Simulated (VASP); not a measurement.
# Zn (P6_3/mmc) in VASP: single point with PBEsol

Aim: the single point of Zn with PBEsol.

Program: VASP 6.6.1. These are calculated values, not measurements. Logs are shortened: lines on timing, memory, paths and dates and some standing lists are left out, and cuts for length are marked.

## Step 1: The cell of the first run

The structure is hexagonal, space group P6_3/mmc (No. 194). The conventional cell has a = 2.272 Å, b = 2.272 Å, c = 3.657 Å, α = 90.00°, β = 90.00°, γ = 120.00°. Zn (site symmetry -6m2) has 12 Zn at 2.25 to 2.27 Å within 3.0 Å.

## Step 2: Single point, PBEsol

File INCAR:

```
ALGO = Normal
EDIFF = 1E-6
ENCUT = 500
GGA = PS
GGA_COMPAT = F
ISIF = 2
ISMEAR = -1
LASPH = T
LCHARG = F
LREAL = F
LWAVE = F
NBANDS = 19
NELM = 120
PREC = Accurate
SIGMA = 0.08
```

File KPOINTS:

```
k-points
0
Gamma
  19 19 11
```

File POSCAR:

```
Zn
1.0
    2.2723163435      0.0000000000      0.0000000000
   -1.1361581718      1.9678836789      0.0000000000
    0.0000000000      0.0000000000      3.6573371109
Zn
2
Direct
    0.3333333333      0.6666666667      0.2500000000
    0.6666666667      0.3333333333      0.7500000000
```

Potentials or basis: VASP PAW PBE potentials, release 64 (Zn).

Started as:

```
cat potpaw_PBE.64/Zn/POTCAR > POTCAR
mpirun -np 1 vasp_std > vasp.out
```

OUTCAR:

```text
EDIFF = 1E-6
   ENCUT = 500
   GGA = PS
   ISIF = 2
   ISMEAR = -1
   LASPH = T
   LREAL = F
   NELM = 120
   PREC = Accurate

 ion  position               nearest neighbor table
   1  0.333  0.667  0.250-   2 2.25   2 2.25   2 2.25   2 2.25   2 2.25   2 2.25
   2  0.667  0.333  0.750-   1 2.25   1 2.25   1 2.25   1 2.25   1 2.25   1 2.25

  LATTYP: Found a hexagonal cell.
 ALAT       =     2.2723163435
 C/A-ratio  =     1.6095193442

  Lattice vectors:

 A1 = (   2.2723163435,   0.0000000000,   0.0000000000)
 A2 = (  -1.1361581718,   1.9678836789,   0.0000000000)
 A3 = (   0.0000000000,   0.0000000000,   3.6573371109)

Analysis of symmetry for initial positions (statically):
=====================================================================
 Subroutine PRICEL returns:
 Original cell was already a primitive cell.

 Routine SETGRP: Setting up the symmetry group for a
 hexagonal supercell.

 Subroutine GETGRP returns: Found 24 space group operations
 (whereof 12 operations were pure point group operations)
 out of a pool of 24 trial point group operations.

The static configuration has the point symmetry D_3d.
 The point group associated with its full space group is D_6h.

Analysis of symmetry for dynamics (positions and initial velocities):
=====================================================================
 Subroutine PRICEL returns:
 Original cell was already a primitive cell.

 Routine SETGRP: Setting up the symmetry group for a
 hexagonal supercell.

 Subroutine GETGRP returns: Found 24 space group operations
 (whereof 12 operations were pure point group operations)
 out of a pool of 24 trial point group operations.

The dynamic configuration has the point symmetry D_3d.
 The point group associated with its full space group is D_6h.

 Subroutine INISYM returns: Found 24 space group operations
 (whereof 12 operations are pure point group operations),
 and found     1 'primitive' translations

----------------------------------------------------------------------------------------

                                     Primitive cell

  volume of cell :      16.3543

  direct lattice vectors                    reciprocal lattice vectors
     2.272316344  0.000000000  0.000000000     0.440079570  0.254080058  0.000000000
    -1.136158172  1.967883679  0.000000000     0.000000000  0.508160117  0.000000000
     0.000000000  0.000000000  3.657337111     0.000000000  0.000000000  0.273422977

  length of vectors
     2.272316344  2.272316344  3.657337111     0.508160117  0.508160117  0.273422977

  position of ions in fractional coordinates (direct lattice)
     0.333333333  0.666666667  0.250000000
     0.666666667  0.333333333  0.750000000

  ion indices of the primitive-cell ions
   primitive index   ion index
                 1           1
                 2           2

----------------------------------------------------------------------------------------

 KPOINTS: k-points

Automatic generation of k-mesh.
 Grid dimensions read from file:
 generate k-points for:   19   19   11

 Generating k-lattice:

  Cartesian coordinates                     Fractional coordinates (reciprocal lattice)
     0.023162083  0.013372635  0.000000000     0.052631579  0.000000000  0.000000000
     0.000000000  0.026745269  0.000000000     0.000000000  0.052631579  0.000000000
     0.000000000  0.000000000  0.024856634     0.000000000  0.000000000  0.090909091

  Length of vectors
     0.026745269  0.026745269  0.024856634

  Shift w.r.t. Gamma in fractional coordinates (k-lattice)
     0.000000000  0.000000000  0.000000000

 Subroutine IBZKPT returns following result:
 ===========================================

 Found    240 irreducible k-points:

 Following reciprocal coordinates:
            Coordinates               Weight
  0.000000  0.000000  0.000000      1.000000
  0.052632 -0.000000  0.000000      6.000000
  0.105263 -0.000000  0.000000      6.000000
  0.157895 -0.000000  0.000000      6.000000
  0.210526 -0.000000  0.000000      6.000000
  0.263158 -0.000000  0.000000      6.000000
[... 16 lines left out ...]
  0.263158  0.105263  0.000000     12.000000
  0.315789  0.105263  0.000000     12.000000
 [... further k-points ...]
   k-points           NKPTS =    240   k-points in BZ     NKDIM =    240   number of bands    NBANDS=     19
   number of dos      NEDOS =    301   number of ions     NIONS =      2
   total plane-waves  NPLWV =   9072
   dimension x,y,z NGX =    18 NGY =   18 NGZ =   28
   dimension x,y,z NGXF=    36 NGYF=   36 NGZF=   56
   ions per type =               2
   NGX,Y,Z   is equivalent  to a cutoff of  13.17, 13.17, 12.73 a.u.
   NGXF,Y,Z  is equivalent  to a cutoff of  26.34, 26.34, 25.46 a.u.
 SYSTEM =  unknown system
   PREC   = accura    normal or accurate (medium, high low for compatibility)
   ISTART =      0    job   : 0-new  1-cont  2-samecut
   ICHARG =      2    charge: 1-file 2-atom 10-const
   ISPIN  =      1    spin polarized calculation?
   LNONCOLLINEAR =      F non collinear calculations
   LSORBIT =      F    spin-orbit coupling
   LASPH  =      T    aspherical Exc in radial PAW
   ENCUT  =  500.0 eV  36.75 Ry    6.06 a.u.   4.14  4.14  6.67*2*pi/ulx,y,z
   NELM   =    120;   NELMIN=  2; NELMDL= -5     # of ELM steps
   EDIFF  = 0.1E-05   stopping-criterion for ELM
   LREAL  =      F    real-space projection
   EDIFFG = 0.1E-04   stopping-criterion for IOM
   NSW    =      0    number of steps for IOM
   IBRION =     -1    ionic relax: 0-MD 1-quasi-New 2-CG
   NFREE  =      0    steps in history (QN), initial steepest desc. (CG)
   ISIF   =      2    stress and relaxation
   ISYM   =      2    0-nonsym 1-usesym 2-fastsym
   POTIM  = 0.5000    time-step for ionic-motion
   TEBEG  =    0.0;   TEEND  =   0.0 temperature during run
   PSTRESS=    0.0 pullay stress
   NELECT =      24.0000    total number of electrons
   NUPDOWN=      -1.0000    fix difference up-down
   EMIN   =  10.00;   EMAX   =-10.00  energy-range for DOS
   EFERMI =   0.00;   METHOD = LEGACY
   ISMEAR =    -1;   SIGMA  =   0.08  broadening in eV -4-tet -1-fermi 0-gaus
   EFERMI_NEDOS =   21; number of points for ismear=-14 and -15
   IALGO  =     38    algorithm
   IMIX   =      4    mixing-type and parameters
     AMIX     =   0.40;   BMIX     =  1.00
     AMIX_MAG =   1.60;   BMIX_MAG =  1.00
  volume/ion in A,a.u.               =       8.18        55.18
  Fermi-wavevector in a.u.,A,eV,Ry     =   1.860376  3.515602 47.089773  3.461001
  Thomas-Fermi vector in A             =   2.908401
   LORBIT       =      0    0 simple, 1 ext, 2 COOP (PROOUT), +10 PAW based schemes
   GGA     = PS    functional components
   LHFCALC =     F    Hartree Fock is set to
   AEXX    =    0.0000 exact exchange contribution
   IVDW    =     0    specifies the selected vdW correction
   LEPSILON=     F    determine dielectric tensor
   LRPA    =     F    only Hartree local field effects (RPA)
 non-spin polarized calculation
  energy-cutoff  :      500.00
  volume of cell :       16.35
 maximum number of plane-waves:       428
 NGX is ok and might be reduce to    18

 number of electron      23.9999992 magnetization

 Free energy of the ion-electron system (eV)
  ---------------------------------------------------
  ext. energy  EPLUGINS =         0.00000000
  ---------------------------------------------------
  free energy    TOTEN  =         0.97516466 eV

  energy without entropy =        0.97735584  energy(sigma->0) =        0.97626025

 E-fermi :  10.0879     XC(G=0): -15.4305

 val. band max:       10.0723359469   @ k =   0.1579   0.0526   0.0000
 cond. band min:      10.1704988154   @ k =   0.3158   0.3158   0.3636
 fundamental gap:      0.0981628685
 Fermi energy:        10.0878982253

 k-point     1 :       0.0000    0.0000    0.0000
  band No.  band energies     occupation
      1      -7.7163      2.00000
      2      -3.6785      2.00000
      3      -1.2519      2.00000
      4      -1.2319      2.00000
      5      -1.2319      2.00000
      6      -0.9277      2.00000
[... 11 lines left out ...]
     18      33.9552      0.00000
     19      34.6339      0.00000

 k-point     2 :       0.0526   -0.0000    0.0000
  band No.  band energies     occupation
      1      -7.6017      2.00000
      2      -3.6186      2.00000
      3      -1.3739      2.00000
      4      -1.1859      2.00000
      5      -1.1197      2.00000
      6      -0.9472      2.00000
[... 11 lines left out ...]
     18      35.5967      0.00000
     19      35.6207      0.00000

 k-point     3 :       0.1053   -0.0000    0.0000
  band No.  band energies     occupation
      1      -7.2624      2.00000
      2      -3.4513      2.00000
      3      -1.5263      2.00000
      4      -1.0517      2.00000
      5      -1.0388      2.00000
      6      -0.9471      2.00000
[... 11 lines left out ...]
     18      35.7358      0.00000
     19      36.2697      0.00000

 k-point     4 :       0.1579   -0.0000    0.0000
  band No.  band energies     occupation
      1      -6.7138      2.00000
      2      -3.2191      2.00000
      3      -1.6870      2.00000
      4      -1.2045      2.00000
      5      -1.1051      2.00000
      6      -0.8397      2.00000
[... 11 lines left out ...]
     18      35.3007      0.00000
     19      35.6574      0.00000

 k-point     5 :       0.2105   -0.0000    0.0000
  band No.  band energies     occupation
      1      -5.9880      2.00000
      2      -3.0055      2.00000
      3      -1.8071      2.00000
      4      -1.6789      2.00000
      5      -1.1704      2.00000
      6      -0.9474      2.00000
[... 11 lines left out ...]
     18      33.1326      0.00000
     19      34.7784      0.00000

 k-point     6 :       0.2632   -0.0000    0.0000
  band No.  band energies     occupation
      1      -5.1507      2.00000
      2      -2.9208      2.00000
      3      -2.1133      2.00000
      4      -1.8113      2.00000
      5      -1.1747      2.00000
      6      -1.0774      2.00000
[... 11 lines left out ...]
     18      31.2403      0.00000
     19      33.7516      0.00000

 k-point     7 :       0.3158   -0.0000    0.0000
  band No.  band energies     occupation
      1      -4.3332      2.00000
      2      -2.9826      2.00000
      3      -2.4711      2.00000
      4      -1.6668      2.00000
      5      -1.1967      2.00000
      6      -1.0920      2.00000
[... 11 lines left out ...]
     18      30.0890      0.00000
     19      32.8289      0.00000

 k-point     8 :       0.3684    0.0000    0.0000
  band No.  band energies     occupation
      1      -3.7315      2.00000
      2      -3.1003      2.00000
      3      -2.7419      2.00000
      4      -1.3737      2.00000
      5      -1.2952      2.00000
      6      -0.9694      2.00000
[... 256 lines left out ...]
 k-point    20 :       0.1053    0.1053    0.0000
  band No.  band energies     occupation
      1      -6.3929      2.00000
      2      -3.0872      2.00000
      3      -1.8033      2.00000
      4      -1.3809      2.00000
      5      -1.1060      2.00000
      6      -0.9796      2.00000
[... 11 lines left out ...]
     18      32.7872      0.00000
     19      33.2718      0.00000

 k-point    21 :       0.1579    0.1053    0.0000
  band No.  band energies     occupation
      1      -5.6826      2.00000
      2      -2.8739      2.00000
      3      -1.9619      2.00000
      4      -1.7946      2.00000
      5      -1.1497      2.00000
      6      -1.1195      2.00000
[... 11 lines left out ...]
     18      31.3455      0.00000
     19      33.1992      0.00000

 k-point    22 :       0.2105    0.1053    0.0000
  band No.  band energies     occupation
      1      -4.8638      2.00000
      2      -2.7714      2.00000
      3      -2.1757      2.00000
      4      -2.0264      2.00000
      5      -1.2395      2.00000
      6      -1.1431      2.00000
[... 11 lines left out ...]
     18      30.3015      0.00000
     19      32.5638      0.00000

 k-point    23 :       0.2632    0.1053    0.0000
  band No.  band energies     occupation
      1      -4.0660      2.00000
      2      -2.8335      2.00000
      3      -2.4931      2.00000
      4      -1.9229      2.00000
      5      -1.3341      2.00000
      6      -1.0616      2.00000
[... 11 lines left out ...]
     18      29.4610      0.00000
     19      31.7399      0.00000

 k-point    24 :       0.3158    0.1053    0.0000
  band No.  band energies     occupation
      1      -3.4887      2.00000
      2      -2.9594      2.00000
      3      -2.7352      2.00000
      4      -1.6625      2.00000
      5      -1.3987      2.00000
      6      -0.9536      2.00000
[... 11 lines left out ...]
     18      28.8235      0.00000
     19      31.0238      0.00000

 [... further k-points ...]

------------------------ aborting loop because EDIFF is reached ----------------------------------------

  FORCE on cell =-STRESS in cart. coord.  units (eV):
  Direction    XX          YY          ZZ          XY          YZ          ZX
  --------------------------------------------------------------------------------------
  -------------------------------------------------------------------------------------
  Total       19.7986659     19.7986659     19.8028769     -0.0000000      0.0000000      0.0000000
  in kB     1939.6050234   1939.6050234   1940.0175585     -0.0000000      0.0000000      0.0000000
  external PRESSURE =    1939.7425351 kB  Pullay stress =       0.0000000 kB

 VOLUME and BASIS-vectors are now :
 -----------------------------------------------------------------------------
  energy-cutoff  :      500.00
  volume of cell :       16.35
      direct lattice vectors                 reciprocal lattice vectors
     2.272316344  0.000000000  0.000000000     0.440079570  0.254080058  0.000000000
    -1.136158172  1.967883679  0.000000000     0.000000000  0.508160117  0.000000000
     0.000000000  0.000000000  3.657337111     0.000000000  0.000000000  0.273422977

 POSITION                                       TOTAL-FORCE (eV/Angst)
 -----------------------------------------------------------------------------------
     -0.00000      1.31192      0.91433         0.000000      0.000000      0.000000
      1.13616      0.65596      2.74300        -0.000000     -0.000000      0.000000
 -----------------------------------------------------------------------------------
    total drift:                                0.000000      0.000000      0.000000

  FREE ENERGIE OF THE ION-ELECTRON SYSTEM (eV)
  ---------------------------------------------------
  free  energy   TOTEN  =         0.9751646638 eV

  energy  without entropy=        0.9773558383  energy(sigma->0) =        0.97626025
```

Run time: 48 s. Hardware: 1 thread of Intel Xeon 8481C, shared host; peak memory 0.17 GiB.

What came out:

* Free energy: 0.9752 eV
* Pressure: 194.0 GPa
* Band gap on the k mesh: zero (bands 12 and 13 overlap by 2.21 eV)

Caveat: the cell stands under pressure; the PAW data sets were made with another functional, which shifts forces and pressure a little.

The gap in the log of VASP goes by the Fermi energy; the results here count the filled bands.